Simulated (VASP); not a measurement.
A run of VASP 6.6.1:

The input INCAR:

```
SYSTEM = Be3TePb
PREC = Accurate
ENCUT = 600
EDIFF = 1E-6
ISMEAR = 0
SIGMA = 0.05
LREAL = .False.
LASPH = .True.
NELM = 120
ALGO = Normal
ISIF = 2
LWAVE = .False.
LCHARG = .True.
GGA = PE
LELF = .True.
LVHAR = .True.
NBANDS = 21
GGA_COMPAT = .False.
```

KPOINTS

```
regular mesh
0
Gamma
  4 4 4
  0 0 0
```

The input POSCAR:

```
Be3TePb
1.0
    4.7816131869      0.0000000000      0.0000000000
    0.0000000000      4.7816131869      0.0000000000
    0.0000000000      0.0000000000      4.7816131869
Pb Te Be
1 1 3
Direct
    0.0000000000      0.0000000000      0.0000000000
    0.5000000000      0.5000000000      0.5000000000
    0.5000000000      0.5000000000      0.0000000000
    0.5000000000      0.0000000000      0.5000000000
    0.0000000000      0.5000000000      0.5000000000
```

Potentials or basis: VASP PAW PBE potentials, release 64 (Pb_d, Te, Be).

Run with:

```bash
$ cat potpaw_PBE.64/Pb_d/POTCAR potpaw_PBE.64/Te/POTCAR potpaw_PBE.64/Be/POTCAR > POTCAR
$ mpirun -np 1 vasp_std > vasp.out
```

Hardware: 1 thread of AMD EPYC (Zen 4), with other jobs on the host.

Estimate the wall time of this run.

It took 37 s on 1 thread of AMD EPYC (Zen 4), with other jobs on the host, peak memory 0.22 GiB. Counts: scf iterations 12, k points 10.
